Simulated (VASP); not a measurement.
# AlH3 (I4_1/amd) in VASP: single point with PBE

Aim: the single point of AlH3 with PBE.

Everything below comes from runs of VASP 6.6.1. Logs are shortened: lines on timing, memory, paths and dates and some standing lists are left out, and cuts for length are marked.

### 1 The cell of the first run

Symmetry: I4_1/amd, No. 141, tetragonal system. Conventional cell: a = 6.855 Å, b = 6.855 Å, c = 3.381 Å, α = 90.00°, β = 90.00°, γ = 90.00°. Al (site symmetry -4m2) has 6 H at 1.69 to 1.77 Å within 2.2 Å. H (site symmetry -4m2) has 2 Al at 1.69 Å and 4 H at 2.13 Å within 2.2 Å. Within 2.3 Å of H (site symmetry 2/m) lie 2 Al at 1.77 Å and 2 H at 2.13 Å.

### 2 Single point, PBE

The input, POSCAR:

```
AlH3
1.0
   -3.4276432261      3.4276432261      1.6905623672
    3.4276432261     -3.4276432261      1.6905623672
    3.4276432261      3.4276432261     -1.6905623672
Al H
2 6
Direct
    0.0000000000      0.0000000000      0.0000000000
    0.7500000000      0.2500000000      0.5000000000
    0.5000000000      0.5000000000      0.0000000000
    0.8750000000      0.6250000000      0.7500000000
    0.8750000000      0.1250000000      0.2500000000
    0.8750000000      0.1250000000      0.7500000000
    0.3750000000      0.1250000000      0.2500000000
    0.2500000000      0.7500000000      0.5000000000
```

The input, INCAR.step1:

```
  ALGO = Normal
  EDIFF = 1E-7
  ENCUT = 520
  GGA = PE
  ISIF = 2
  ISMEAR = 0
  LASPH = T
  LCHARG = T
  LREAL = F
  LWAVE = F
  NBANDS = 16
  NELM = 100
  PREC = Accurate
  SIGMA = 0.02
```

The input, KPOINTS.step1:

```
k-points
0
Gamma
  10 10 10
```

The input, INCAR.step2:

```
  ALGO = Normal
  EDIFF = 1E-7
  ENCUT = 520
  GGA = PE
  ICHARG = 11
  ISIF = 2
  ISMEAR = -5
  LASPH = T
  LCHARG = F
  LORBIT = 10
  LREAL = F
  LWAVE = F
  NEDOS = 2001
  NELM = 100
  PREC = Accurate
  SIGMA = 0.02
```

The input, KPOINTS.step2:

```
k-points
0
Gamma
  15 15 15
```

Potentials or basis: VASP PAW PBE potentials, release 64 (Al, H).

The run is started by

```sh
> cat potpaw_PBE.64/Al/POTCAR potpaw_PBE.64/H/POTCAR > POTCAR
> cp INCAR.step1 INCAR
> cp KPOINTS.step1 KPOINTS
> mpirun -np 1 vasp_std > vasp.out
> cp INCAR.step2 INCAR
> cp KPOINTS.step2 KPOINTS
> mpirun -np 1 vasp_std > vasp.out
```

OUTCAR:

```text
EDIFF = 1E-7
   ENCUT = 520
   GGA = PE
   ICHARG = 11
   ISIF = 2
   ISMEAR = -5
   LASPH = T
   LORBIT = 10
   LREAL = F
   NELM = 100
   PREC = Accurate

 ion  position               nearest neighbor table
   1  0.000  0.000  0.000-   3 1.69   3 1.69   5 1.77   6 1.77   7 1.77   4 1.77
   2  0.750  0.250  0.500-   8 1.69   8 1.69   6 1.77   7 1.77   4 1.77   5 1.77
   3  0.500  0.500  0.000-   1 1.69   1 1.69
   4  0.875  0.625  0.750-   1 1.77   2 1.77
   5  0.875  0.125  0.250-   1 1.77   2 1.77
   6  0.875  0.125  0.750-   1 1.77   2 1.77
   7  0.375  0.125  0.250-   1 1.77   2 1.77
   8  0.250  0.750  0.500-   2 1.69   2 1.69

  LATTYP: Found a body centered tetragonal cell.
 ALAT       =     6.8552864522
 C/A-ratio  =     0.4932142162

  Lattice vectors:

 A1 = (  -3.4276432261,   3.4276432261,   1.6905623672)
 A2 = (   3.4276432261,  -3.4276432261,   1.6905623672)
 A3 = (   3.4276432261,   3.4276432261,  -1.6905623672)

Analysis of symmetry for initial positions (statically):
=====================================================================
 Subroutine PRICEL returns:
 Original cell was already a primitive cell.

 Routine SETGRP: Setting up the symmetry group for a
 body centered tetragonal supercell.

 Subroutine GETGRP returns: Found 16 space group operations
 (whereof  8 operations were pure point group operations)
 out of a pool of 16 trial point group operations.

The static configuration has the point symmetry D_2d.
 The point group associated with its full space group is D_4h.

Analysis of symmetry for dynamics (positions and initial velocities):
=====================================================================
 Subroutine PRICEL returns:
 Original cell was already a primitive cell.

 Routine SETGRP: Setting up the symmetry group for a
 body centered tetragonal supercell.

 Subroutine GETGRP returns: Found 16 space group operations
 (whereof  8 operations were pure point group operations)
 out of a pool of 16 trial point group operations.

The dynamic configuration has the point symmetry D_2d.
 The point group associated with its full space group is D_4h.

 Subroutine INISYM returns: Found 16 space group operations
 (whereof  8 operations are pure point group operations),
 and found     1 'primitive' translations

----------------------------------------------------------------------------------------

                                     Primitive cell

  volume of cell :      79.4479

  direct lattice vectors                    reciprocal lattice vectors
    -3.427643226  3.427643226  1.690562367     0.000000000  0.145872825  0.295759571
     3.427643226 -3.427643226  1.690562367     0.145872825  0.000000000  0.295759571
     3.427643226  3.427643226 -1.690562367     0.145872825  0.145872825  0.000000000

  length of vectors
     5.133758593  5.133758593  5.133758593     0.329776598  0.329776598  0.206295327

  position of ions in fractional coordinates (direct lattice)
     0.000000000  0.000000000  0.000000000
     0.750000000  0.250000000  0.500000000
     0.500000000  0.500000000  0.000000000
     0.875000000  0.625000000  0.750000000
     0.875000000  0.125000000  0.250000000
     0.875000000  0.125000000  0.750000000
     0.375000000  0.125000000  0.250000000
     0.250000000  0.750000000  0.500000000

  ion indices of the primitive-cell ions
   primitive index   ion index
                 1           1
                 2           2
                 3           3
                 4           4
                 5           5
                 6           6
                 7           7
                 8           8

----------------------------------------------------------------------------------------

 KPOINTS: k-points

Automatic generation of k-mesh.
 Grid dimensions read from file:
 generate k-points for:   15   15   15

 Generating k-lattice:

  Cartesian coordinates                     Fractional coordinates (reciprocal lattice)
     0.000000000  0.009724855  0.019717305     0.066666667 -0.000000000  0.000000000
     0.009724855  0.000000000  0.019717305    -0.000000000  0.066666667  0.000000000
     0.009724855  0.009724855  0.000000000     0.000000000  0.000000000  0.066666667

  Length of vectors
     0.021985107  0.021985107  0.013753022

  Shift w.r.t. Gamma in fractional coordinates (k-lattice)
     0.000000000  0.000000000  0.000000000

 TETIRR: Found   8139 inequivalent tetrahedra from    20250

 Subroutine IBZKPT returns following result:
 ===========================================

 Found    288 irreducible k-points:

 Following reciprocal coordinates:
            Coordinates               Weight
  0.000000  0.000000  0.000000      1.000000
  0.066667  0.000000 -0.000000      8.000000
  0.133333  0.000000 -0.000000      8.000000
  0.200000  0.000000 -0.000000      8.000000
  0.266667  0.000000 -0.000000      8.000000
  0.333333  0.000000  0.000000      8.000000
[... 16 lines left out ...]
  0.133333  0.133333 -0.000000      8.000000
  0.200000  0.133333  0.000000     16.000000
 [... further k-points ...]
   k-points           NKPTS =    288   k-points in BZ     NKDIM =    288   number of bands    NBANDS=     11
   number of dos      NEDOS =   2001   number of ions     NIONS =      8
   total plane-waves  NPLWV =  64000
   dimension x,y,z NGX =    40 NGY =   40 NGZ =   40
   dimension x,y,z NGXF=    80 NGYF=   80 NGZF=   80
   ions per type =               2   6
   NGX,Y,Z   is equivalent  to a cutoff of  12.95, 12.95, 12.95 a.u.
   NGXF,Y,Z  is equivalent  to a cutoff of  25.91, 25.91, 25.91 a.u.
 SYSTEM =  unknown system
   PREC   = accura    normal or accurate (medium, high low for compatibility)
   ISTART =      0    job   : 0-new  1-cont  2-samecut
   ICHARG =     11    charge: 1-file 2-atom 10-const
   ISPIN  =      1    spin polarized calculation?
   LNONCOLLINEAR =      F non collinear calculations
   LSORBIT =      F    spin-orbit coupling
   LASPH  =      T    aspherical Exc in radial PAW
   ENCUT  =  520.0 eV  38.22 Ry    6.18 a.u.   9.55  9.55  9.55*2*pi/ulx,y,z
   NELM   =    100;   NELMIN=  2; NELMDL=  0     # of ELM steps
   EDIFF  = 0.1E-06   stopping-criterion for ELM
   LREAL  =      F    real-space projection
   EDIFFG = 0.1E-05   stopping-criterion for IOM
   NSW    =      0    number of steps for IOM
   IBRION =     -1    ionic relax: 0-MD 1-quasi-New 2-CG
   NFREE  =      0    steps in history (QN), initial steepest desc. (CG)
   ISIF   =      2    stress and relaxation
   ISYM   =      2    0-nonsym 1-usesym 2-fastsym
   POTIM  = 0.5000    time-step for ionic-motion
   TEBEG  =    0.0;   TEEND  =   0.0 temperature during run
   PSTRESS=    0.0 pullay stress
   NELECT =      12.0000    total number of electrons
   NUPDOWN=      -1.0000    fix difference up-down
   EMIN   =  10.00;   EMAX   =-10.00  energy-range for DOS
   EFERMI =   0.00;   METHOD = LEGACY
   ISMEAR =    -5;   SIGMA  =   0.02  broadening in eV -4-tet -1-fermi 0-gaus
   EFERMI_NEDOS =   21; number of points for ismear=-14 and -15
   IALGO  =     38    algorithm
   IMIX   =      4    mixing-type and parameters
     AMIX     =   0.40;   BMIX     =  1.00
     AMIX_MAG =   1.60;   BMIX_MAG =  1.00
  volume/ion in A,a.u.               =       9.93        67.02
  Fermi-wavevector in a.u.,A,eV,Ry     =   0.871849  1.647555 10.342062  0.760120
  Thomas-Fermi vector in A             =   1.991015
   LORBIT       =     10    0 simple, 1 ext, 2 COOP (PROOUT), +10 PAW based schemes
   GGA     = PE    functional components
   LHFCALC =     F    Hartree Fock is set to
   AEXX    =    0.0000 exact exchange contribution
   IVDW    =     0    specifies the selected vdW correction
   LEPSILON=     F    determine dielectric tensor
   LRPA    =     F    only Hartree local field effects (RPA)
 non-spin polarized calculation
 Fermi weights with tetrahedron method with Bloechl corrections
  energy-cutoff  :      520.00
  volume of cell :       79.45
 maximum number of plane-waves:      2179

 number of electron      11.9999998 magnetization

 Free energy of the ion-electron system (eV)
  ---------------------------------------------------
  ext. energy  EPLUGINS =         0.00000000
  ---------------------------------------------------
  free energy    TOTEN  =       -26.75509978 eV

  energy without entropy =      -26.75509978  energy(sigma->0) =      -26.75509978

 E-fermi :   1.4218     XC(G=0):  -7.9782

 val. band max:        1.4194538062   @ k =  -0.4000  -0.4000   0.4000
 cond. band min:       2.7155443408   @ k =   0.4667   0.0000  -0.0000
 fundamental gap:      1.2960905346
 Fermi energy:         1.4217872616

 k-point     1 :       0.0000    0.0000    0.0000
  band No.  band energies     occupation
      1      -8.0243      2.00000
      2      -4.2147      2.00000
      3      -2.9800      2.00000
      4      -2.9800      2.00000
      5      -0.0548      2.00000
      6       1.1508      2.00000
      7       4.8038      0.00000
      8       5.8889      0.00000
      9       5.8889      0.00000
     10       6.6006      0.00000
     11       7.4972      0.00000

 k-point     2 :       0.0667    0.0000   -0.0000
  band No.  band energies     occupation
      1      -7.9615      2.00000
      2      -4.2465      2.00000
      3      -2.9639      2.00000
      4      -2.8616      2.00000
      5      -0.1207      2.00000
      6       0.9851      2.00000
      7       4.8893      0.00000
      8       5.8393      0.00000
      9       5.9236      0.00000
     10       6.0898      0.00000
     11       7.5167      0.00000
[... 295 lines left out ...]
 k-point    24 :       0.2000    0.1333    0.0000
  band No.  band energies     occupation
      1      -6.6288      2.00000
      2      -3.8374      2.00000
      3      -2.5714      2.00000
      4      -2.5472      2.00000
      5      -1.3900      2.00000
      6      -0.7642      2.00000
      7       3.3964      0.00000
      8       5.1116      0.00000
      9       5.3213      0.00000
     10       6.9103      0.00000
     11       7.2225      0.00000

 [... further k-points ...]
[... 5 lines left out ...]
  --------------------------------------------------------------------------------------
  -------------------------------------------------------------------------------------
  Total       -0.0654419     -0.0654419     -0.0711599      0.0000000      0.0000000      0.0000000
  in kB       -1.3197278     -1.3197278     -1.4350375      0.0000000      0.0000000      0.0000000
  external PRESSURE =      -1.3581644 kB  Pullay stress =       0.0000000 kB

 VOLUME and BASIS-vectors are now :
 -----------------------------------------------------------------------------
  energy-cutoff  :      520.00
  volume of cell :       79.45
      direct lattice vectors                 reciprocal lattice vectors
    -3.427643226  3.427643226  1.690562367     0.000000000  0.145872825  0.295759571
     3.427643226 -3.427643226  1.690562367     0.145872825  0.000000000  0.295759571
     3.427643226  3.427643226 -1.690562367     0.145872825  0.145872825  0.000000000

 POSITION                                       TOTAL-FORCE (eV/Angst)
 -----------------------------------------------------------------------------------
      0.00000      0.00000      0.00000         0.000000     -0.000000     -0.000000
     -0.00000      3.42764      0.84528        -0.000000      0.000000      0.000000
      0.00000      0.00000      1.69056        -0.000000     -0.000000      0.000000
      1.71382      3.42764      1.26792        -0.000000     -0.000000      0.000000
     -1.71382      3.42764      1.26792        -0.000000     -0.000000      0.000000
      0.00000      5.14146      0.42264        -0.000000     -0.000000      0.000000
     -0.00000      1.71382      0.42264        -0.000000     -0.000000      0.000000
      3.42764     -0.00000      0.84528        -0.000000     -0.000000      0.000000
 -----------------------------------------------------------------------------------
    total drift:                               -0.000000      0.000000     -0.000000

  FREE ENERGIE OF THE ION-ELECTRON SYSTEM (eV)
  ---------------------------------------------------
  free  energy   TOTEN  =       -26.7550997823 eV

  energy  without entropy=      -26.7550997823  energy(sigma->0) =      -26.75509978

 total charge

# of ion       s       p       d       tot
------------------------------------------
    1        0.362   0.362   0.000   0.724
    2        0.362   0.362   0.000   0.724
    3        0.616   0.007   0.000   0.623
    4        0.580   0.005   0.000   0.585
    5        0.580   0.005   0.000   0.585
    6        0.580   0.005   0.000   0.585
    7        0.580   0.005   0.000   0.585
    8        0.616   0.007   0.000   0.623
--------------------------------------------------
tot          4.276   0.758   0.000   5.034
```

It took 3 min on 1 thread of Intel Xeon 6975P-C (Granite Rapids), shared host; peak memory 0.38 GiB.

Results:

| Item | Value |
| --- | --- |
| Valence electrons inside the program's atomic spheres | Al 0.72; H 0.62, 0.58 (each value once) |

Levels at points of the mesh, in eV from the valence-band top:
| k point | band 3 | band 4 | band 5 | band 6 | band 7 | band 8 | band 9 | band 10 |
| --- | --- | --- | --- | --- | --- | --- | --- | --- |
| (0.00, 0.00, 0.00) | -4.40 | -4.40 | -1.47 | -0.27 | 3.38 | 4.47 | 4.47 | 5.18 |
